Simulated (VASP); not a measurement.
# PaS (P-6m2) in VASP: a series of runs, part 2 of 2

VASP 6.6.1.

## 3. Relaxation of shape and atoms at fixed volume, PBE+U, collinear spin (23.58 Å³/atom)

This run uses another cell than the first one, of 23.58 Å³/atom.

INCAR reads:

```
PREC = Accurate ; ENCUT = 600
EDIFF = 1E-6 ; ISMEAR = 0
SIGMA = 0.05 ; LREAL = False
LASPH = True ; NELM = 150
ALGO = Normal ; ISIF = 4
LWAVE = False ; LCHARG = False
ISPIN = 2 ; MAGMOM = 1.03 -0.01
LORBIT = 11 ; LMAXMIX = 6
LDAU = True ; LDAUTYPE = 2
LDAUL = 3 -1 ; LDAUU = 3 0
LDAUJ = 0 0 ; LDAUPRINT = 1
GGA = PE ; IBRION = 2
NSW = 60 ; EDIFFG = -0.01
```

KPOINTS reads:

```
regular mesh
0
Gamma
  10 10 8
```

POSCAR reads:

```
PaS
1.0
    3.7324179238      0.0000000000      0.0000000000
   -1.8662089619      3.2323687395      0.0000000000
    0.0000000000      0.0000000000      3.9096659940
Pa S
1 1
Direct
    0.0000000000      0.0000000000     -0.0000019177
    0.6666666667      0.3333333333      0.5000019177
```

Potentials or basis: VASP PAW PBE potentials, release 64 (Pa, S).

Launch:

```bash
cat potpaw_PBE.64/Pa/POTCAR potpaw_PBE.64/S/POTCAR > POTCAR
mpirun -np 1 vasp_std > vasp.out
```

OUTCAR:

```text
PREC = Accurate
   ENCUT = 600
   EDIFF = 1E-6
   ISMEAR = 0
   LREAL = False
   LASPH = True
   NELM = 150
   ISIF = 4
   ISPIN = 2
   LORBIT = 11
   GGA = PE
   IBRION = 2
   NSW = 60
   EDIFFG = -0.01

 ion  position               nearest neighbor table
   1  0.000  0.000  1.000-   2 2.91   2 2.91   2 2.91   2 2.91   2 2.91   2 2.91
   2  0.667  0.333  0.500-   1 2.91   1 2.91   1 2.91   1 2.91   1 2.91   1 2.91

  LATTYP: Found a hexagonal cell.
 ALAT       =     3.7324179238
 C/A-ratio  =     1.0474888059

  Lattice vectors:

 A1 = (   3.7324179238,   0.0000000000,   0.0000000000)
 A2 = (  -1.8662089619,   3.2323687395,   0.0000000000)
 A3 = (   0.0000000000,   0.0000000000,   3.9096659940)

Analysis of symmetry for initial positions (statically):
=====================================================================
 Subroutine PRICEL returns:
 Original cell was already a primitive cell.

 Routine SETGRP: Setting up the symmetry group for a
 hexagonal supercell.

 Subroutine GETGRP returns: Found 12 space group operations
 (whereof 12 operations were pure point group operations)
 out of a pool of 24 trial point group operations.

The static configuration has the point symmetry D_3h.

Analysis of symmetry for dynamics (positions and initial velocities):
=====================================================================
 Subroutine PRICEL returns:
 Original cell was already a primitive cell.

 Routine SETGRP: Setting up the symmetry group for a
 hexagonal supercell.

 Subroutine GETGRP returns: Found 12 space group operations
 (whereof 12 operations were pure point group operations)
 out of a pool of 24 trial point group operations.

The dynamic configuration has the point symmetry D_3h.

Analysis of structural, dynamic, and magnetic symmetry:
=====================================================================
 Subroutine PRICEL returns:
 Original cell was already a primitive cell.

 Routine SETGRP: Setting up the symmetry group for a
 hexagonal supercell.

 Subroutine GETGRP returns: Found 12 space group operations
 (whereof 12 operations were pure point group operations)
 out of a pool of 24 trial point group operations.

The overall configuration has the point symmetry D_3h.

 Subroutine INISYM returns: Found 12 space group operations
 (whereof 12 operations are pure point group operations),
 and found     1 'primitive' translations

[... 160 lines left out ...]
  external PRESSURE =     -80.7489173 kB  Pullay stress =       0.0000000 kB
[... 55 lines left out ...]
  FREE ENERGIE OF THE ION-ELECTRON SYSTEM (eV)
  ---------------------------------------------------
  free  energy   TOTEN  =       -14.4143845541 eV

  energy  without entropy=      -14.4108847767  energy(sigma->0) =      -14.41263467

atom =   1  type =  1  l = 3

 onsite density matrix

spin component  1

  0.1374 -0.0000 -0.0000  0.0000  0.0000  0.0000 -0.0000
 -0.0000  0.0333 -0.0000  0.0000 -0.0000  0.0000  0.0000
 -0.0000 -0.0000  0.0923 -0.0000 -0.0000  0.0000 -0.0000
  0.0000  0.0000 -0.0000  0.0973  0.0000 -0.0000 -0.0000
  0.0000 -0.0000 -0.0000  0.0000  0.0923  0.0000 -0.0000
  0.0000  0.0000  0.0000 -0.0000  0.0000  0.0333 -0.0000
 -0.0000  0.0000 -0.0000 -0.0000 -0.0000 -0.0000  0.0408

spin component  2

  0.1374 -0.0000 -0.0000  0.0000  0.0000  0.0000 -0.0000
 -0.0000  0.0333 -0.0000  0.0000 -0.0000  0.0000  0.0000
 -0.0000 -0.0000  0.0924 -0.0000 -0.0000  0.0000 -0.0000
  0.0000  0.0000 -0.0000  0.0977  0.0000 -0.0000 -0.0000
  0.0000 -0.0000 -0.0000  0.0000  0.0924  0.0000 -0.0000
  0.0000  0.0000  0.0000 -0.0000  0.0000  0.0333 -0.0000
 -0.0000  0.0000 -0.0000 -0.0000 -0.0000 -0.0000  0.0409

 occupancies and eigenvectors

  o =  0.0333  v = -0.0000 -0.2140  0.0000  0.0000 -0.0000  0.9768 -0.0000  0.0000  0.0000  0.0000  0.0000  0.0000  0.0000  0.0000      0.0000  0.0000  0.0000  0.0000  0.0000  0.0000  0.0000  0.0000  0.0000  0.0000  0.0000  0.0000  0.0000  0.0000
  o =  0.0333  v =  0.0000 -0.9768  0.0000 -0.0000 -0.0000 -0.2140 -0.0000  0.0000  0.0000  0.0000  0.0000  0.0000  0.0000  0.0000      0.0000  0.0000  0.0000  0.0000  0.0000  0.0000  0.0000  0.0000  0.0000  0.0000  0.0000  0.0000  0.0000  0.0000
  o =  0.0333  v =  0.0000  0.0000  0.0000  0.0000  0.0000  0.0000  0.0000 -0.0000 -0.0982 -0.0000  0.0000  0.0000  0.9952 -0.0000      0.0000  0.0000  0.0000  0.0000  0.0000  0.0000  0.0000  0.0000  0.0000  0.0000  0.0000  0.0000  0.0000  0.0000
  o =  0.0333  v =  0.0000  0.0000  0.0000  0.0000  0.0000  0.0000  0.0000  0.0000 -0.9952 -0.0000 -0.0000  0.0000 -0.0982 -0.0000      0.0000  0.0000  0.0000  0.0000  0.0000  0.0000  0.0000  0.0000  0.0000  0.0000  0.0000  0.0000  0.0000  0.0000
  o =  0.0408  v = -0.0000  0.0000 -0.0000  0.0000 -0.0000 -0.0000 -1.0000  0.0000  0.0000  0.0000  0.0000  0.0000  0.0000  0.0000      0.0000  0.0000  0.0000  0.0000  0.0000  0.0000  0.0000  0.0000  0.0000  0.0000  0.0000  0.0000  0.0000  0.0000
  o =  0.0409  v =  0.0000  0.0000  0.0000  0.0000  0.0000  0.0000  0.0000 -0.0000  0.0000 -0.0000  0.0000 -0.0000 -0.0000 -1.0000      0.0000  0.0000  0.0000  0.0000  0.0000  0.0000  0.0000  0.0000  0.0000  0.0000  0.0000  0.0000  0.0000  0.0000
  o =  0.0923  v =  0.0000  0.0000  1.0000  0.0000  0.0000  0.0000 -0.0000  0.0000  0.0000  0.0000  0.0000  0.0000  0.0000  0.0000      0.0000  0.0000  0.0000  0.0000  0.0000  0.0000  0.0000  0.0000  0.0000  0.0000  0.0000  0.0000  0.0000  0.0000
  o =  0.0923  v =  0.0000  0.0000  0.0000 -0.0000 -1.0000 -0.0000  0.0000  0.0000  0.0000  0.0000  0.0000  0.0000  0.0000  0.0000      0.0000  0.0000  0.0000  0.0000  0.0000  0.0000  0.0000  0.0000  0.0000  0.0000  0.0000  0.0000  0.0000  0.0000
  o =  0.0924  v =  0.0000  0.0000  0.0000  0.0000  0.0000  0.0000  0.0000  0.0000 -0.0000  1.0000 -0.0000  0.0000  0.0000 -0.0000      0.0000  0.0000  0.0000  0.0000  0.0000  0.0000  0.0000  0.0000  0.0000  0.0000  0.0000  0.0000  0.0000  0.0000
  o =  0.0924  v =  0.0000  0.0000  0.0000  0.0000  0.0000  0.0000  0.0000  0.0000 -0.0000  0.0000  0.0000 -1.0000 -0.0000  0.0000      0.0000  0.0000  0.0000  0.0000  0.0000  0.0000  0.0000  0.0000  0.0000  0.0000  0.0000  0.0000  0.0000  0.0000
  o =  0.0973  v = -0.0000 -0.0000 -0.0000  1.0000 -0.0000 -0.0000  0.0000  0.0000  0.0000  0.0000  0.0000  0.0000  0.0000  0.0000      0.0000  0.0000  0.0000  0.0000  0.0000  0.0000  0.0000  0.0000  0.0000  0.0000  0.0000  0.0000  0.0000  0.0000
  o =  0.0977  v =  0.0000  0.0000  0.0000  0.0000  0.0000  0.0000  0.0000 -0.0000 -0.0000  0.0000  1.0000  0.0000 -0.0000  0.0000      0.0000  0.0000  0.0000  0.0000  0.0000  0.0000  0.0000  0.0000  0.0000  0.0000  0.0000  0.0000  0.0000  0.0000
  o =  0.1374  v =  1.0000 -0.0000 -0.0000  0.0000  0.0000  0.0000 -0.0000  0.0000  0.0000  0.0000  0.0000  0.0000  0.0000  0.0000      0.0000  0.0000  0.0000  0.0000  0.0000  0.0000  0.0000  0.0000  0.0000  0.0000  0.0000  0.0000  0.0000  0.0000
  o =  0.1374  v =  0.0000  0.0000  0.0000  0.0000  0.0000  0.0000  0.0000  1.0000 -0.0000 -0.0000  0.0000  0.0000  0.0000 -0.0000      0.0000  0.0000  0.0000  0.0000  0.0000  0.0000  0.0000  0.0000  0.0000  0.0000  0.0000  0.0000  0.0000  0.0000

--------------------------------------- Ionic step        3  -------------------------------------------

 number of electron      19.0000000 magnetization      -0.0008063

 Free energy of the ion-electron system (eV)
  ---------------------------------------------------
  ext. energy  EPLUGINS =         0.00000000
  ---------------------------------------------------
  free energy    TOTEN  =       -14.41446238 eV

  energy without entropy =      -14.41093330  energy(sigma->0) =      -14.41269784

 E-fermi :  10.0909     XC(G=0): -10.9541

 val. band max:       10.0857012948   @ k =   0.5000   0.0000   0.5000
 cond. band min:      10.1123720148   @ k =   0.5000   0.0000   0.3750
 fundamental gap:      0.0266707200
 Fermi energy:        10.0908563352

 spin component 1

 k-point     1 :       0.0000    0.0000    0.0000
  band No.  band energies     occupation
      1     -33.4235      1.00000
      2      -9.6695      1.00000
      3      -9.1610      1.00000
      4      -9.1610      1.00000
      5      -4.6318      1.00000
      6       6.3093      1.00000
      7       6.3093      1.00000
      8       6.4510      1.00000
      9       7.3094      1.00000
     10       9.3552      1.00000
     11      10.5857      0.00000
     12      10.5857      0.00000
[... 834 lines left out ...]
  FREE ENERGIE OF THE ION-ELECTRON SYSTEM (eV)
  ---------------------------------------------------
  free  energy   TOTEN  =       -14.4144623801 eV

  energy  without entropy=      -14.4109332951  energy(sigma->0) =      -14.41269784

 reached required accuracy - stopping structural energy minimisation

 total charge

# of ion       s       p       d       f       tot
--------------------------------------------------
    1        2.152   5.898   1.306   1.045  10.401
    2        1.321   2.390   0.000   0.000   3.711
--------------------------------------------------
tot          3.473   8.288   1.306   1.045  14.112

 magnetization (x)

# of ion       s       p       d       f       tot
--------------------------------------------------
    1       -0.000  -0.000  -0.000  -0.001  -0.001
    2        0.000   0.000   0.000   0.000   0.000
--------------------------------------------------
tot         -0.000   0.000  -0.000  -0.001  -0.001
```

CONTCAR:

```text
PaS
   1.00000000000000
     3.7244517691944172    0.0000000000000000    0.0000000000000000
    -1.8622258845972086    3.2254698472519805    0.0000000000000000
     0.0000000000000000   -0.0000000000000000    3.9264084910876740
  Pa              S
     1     1
Direct
     0.0000000000000000    0.0000000000000000    0.9999980823000030
     0.6666666667000030    0.3333333332999970    0.5000019176999970

  0.00000000E+00  0.00000000E+00  0.00000000E+00
  0.00000000E+00  0.00000000E+00  0.00000000E+00
```

Wall time 6.9 min (1 thread of AMD EPYC 9R45 (Zen 5), shared host); peak memory 0.26 GiB.

Results:

| Property | Result |
| --- | --- |
| Free energy | -14.4145 eV |
| Energy gained by relaxing | 0.2 meV/atom |
| Ionic steps | 3 |
| Pressure after relaxing | -8.1 GPa |
| Net moment | 0.00 μB per cell |
| Valence electrons inside the program's atomic spheres | Pa 10.40; S 3.71 |

Step by step:
```csv
step,energy change (eV),largest force (eV/Å),pressure (GPa),volume (Å³)
1,0.0000,0.0000,-8.07,47.17
2,-0.0002,0.0000,-8.03,47.17
3,-0.0003,0.0000,-8.06,47.17
```

Final structure:
```
CELL_PARAMETERS angstrom
3.72445 0.00000 0.00000
-1.86223 3.22547 0.00000
0.00000 0.00000 3.92641
ATOMIC_POSITIONS crystal
Pa 0.00000 0.00000 0.00000
S 0.66667 0.33333 0.50000
```

Eigenvalues of the final occupation matrices:
```
    site  spin  trace                         eigenvalues
site 1 f     1   0.53  0.03 0.03 0.04 0.09 0.09 0.10 0.14
site 1 f     2   0.53  0.03 0.03 0.04 0.09 0.09 0.10 0.14
```

Caveat: spin-orbit coupling is left out, which moves the levels of the heavy elements.

## 4. Single point, PBE+U, collinear spin (23.49 Å³/atom)

INCAR reads:

```
SYSTEM = PaS
PREC     = Accurate       ! precision mode
ENCUT    = 520            ! plane-wave cutoff, eV
EDIFF    = 1E-6           ! SCF threshold, eV
ISMEAR   = 0              ! smearing method
SIGMA    = 0.05           ! smearing width, eV
LREAL    = .FALSE.        ! projectors in reciprocal space
LASPH    = .TRUE.         ! aspherical terms in the spheres
NELM     = 150            ! most SCF steps
ALGO     = Normal         ! electronic algorithm
ISIF     = 2              ! what is computed and relaxed
LWAVE    = .FALSE.        ! write WAVECAR
LCHARG   = .FALSE.        ! write CHGCAR
ISPIN    = 2              ! spin polarisation
MAGMOM   = 1.02 -0.01     ! initial moments
LORBIT   = 11             ! projections on sites
LMAXMIX  = 6              ! l up to which the mixer works
LDAU     = .TRUE.         ! DFT+U
LDAUTYPE = 2            
LDAUL    = 3 -1           ! shell
LDAUU    = 3 0            ! U, eV
LDAUJ    = 0 0          
LDAUPRINT= 1            
GGA      = PE             ! functional
NBANDS   = 20             ! bands
```

KPOINTS reads:

```
Automatic mesh
0
G
  6 6 6
  0 0 0
```

POSCAR reads:

```
PaS
1.0
    3.7178707899      0.0000000000      0.0000000000
   -1.8589353949      3.2197705520      0.0000000000
    0.0000000000      0.0000000000      3.9246225244
Pa S
1 1
Direct
    0.0000000000      0.0000000000     -0.0000002345
    0.6666666667      0.3333333333      0.5000002345
```

Launch:

```bash
cat potpaw_PBE.64/Pa/POTCAR potpaw_PBE.64/S/POTCAR > POTCAR
mpirun -np 1 vasp_std > vasp.out
```

Run time: 53 s. Hardware: 1 thread of AMD EPYC 9R45 (Zen 5), shared host; peak memory 0.18 GiB.

It converged, with:

* Free energy: -14.4211 eV
* Pressure: -6.4 GPa
* Net moment: 0.74 μB per cell
* Site moments: Pa +0.63; S -0.03 μB
* Valence electrons inside the program's atomic spheres: Pa 10.42; S 3.72

Stress tensor (GPa, compression positive):
```
-6.76  0.00  0.00
 0.00 -6.76  0.00
 0.00  0.00 -5.78
```

Levels at points of the mesh, in eV from the Fermi level:
Spin up:
| k point | band 8 | band 9 | band 10 | band 11 | band 12 | band 13 |
| --- | --- | --- | --- | --- | --- | --- |
| (0.00, 0.00, 0.00) | -3.70 | -2.97 | -0.85 | 0.13 | 0.13 | 0.53 |
| (0.50, 0.00, 0.00) | -3.58 | -2.38 | -0.08 | 0.31 | 0.35 | 0.83 |
| (0.00, 0.00, 0.50) | -3.83 | -0.59 | -0.05 | 0.10 | 0.10 | 0.66 |
| (0.50, 0.00, 0.50) | -4.75 | -0.13 | 0.02 | 0.16 | 0.41 | 0.74 |
Spin down:
```
           k point  band 6  band 7  band 8  band 9  band 10  band 11  band 12  band 13
(0.00, 0.00, 0.00)   -3.79   -3.79   -3.60   -2.65    -0.55     0.85     0.85     0.93
(0.50, 0.00, 0.00)   -6.36   -5.15   -3.52   -2.13     0.72     0.72     0.79     1.29
(0.00, 0.00, 0.50)   -6.92   -3.80   -3.80   -0.27     0.29     0.29     0.61     1.10
(0.50, 0.00, 0.50)   -5.44   -5.08   -4.71    0.08     0.48     0.82     1.06     1.39
```

Eigenvalues of the final occupation matrices:
```
    site  spin  trace                         eigenvalues
site 1 f     1   0.82  0.03 0.04 0.04 0.13 0.15 0.21 0.21
site 1 f     2   0.28  0.02 0.02 0.03 0.03 0.04 0.04 0.10
```

Caveat: the cell stands under tension; spin-orbit coupling is left out, which moves the levels of the heavy elements.

## 5. The runs side by side

```tsv
task	cell	k mesh	cutoff (eV)	gap on the mesh (eV)	pressure (GPa)	moment (μB)
relaxation of shape and atoms at fixed volume	relaxed from a = 3.718, b = 3.718, c = 3.925 Å, angles 90.0, 90.0, 120.0°, 2 atoms	10 × 10 × 8	600	none	-7.7	0.00
relaxation of shape and atoms at fixed volume	relaxed from a = 3.732, b = 3.732, c = 3.910 Å, angles 90.0, 90.0, 120.0°, 2 atoms	10 × 10 × 8	600	none	-8.1	0.00
single point	a = 3.718, b = 3.718, c = 3.925 Å, angles 90.0, 90.0, 120.0°, 2 atoms	6 × 6 × 6	520	none	-6.4	0.74
```

Alike in all rows: level PBE+U; potentials or basis VASP PAW PBE potentials, release 64 (Pa, S); spin collinear; Pa f U = 3.0 eV; smearing gaussian 0.05 eV.

Caveats: spin-orbit coupling is left out, which moves the levels of the heavy elements; the cell stands under tension (at least some runs).

Total energies depend on the potentials used, so only differences within one code and one set of settings carry meaning.

The gap in the log of VASP goes by the Fermi energy; the results here count the filled bands.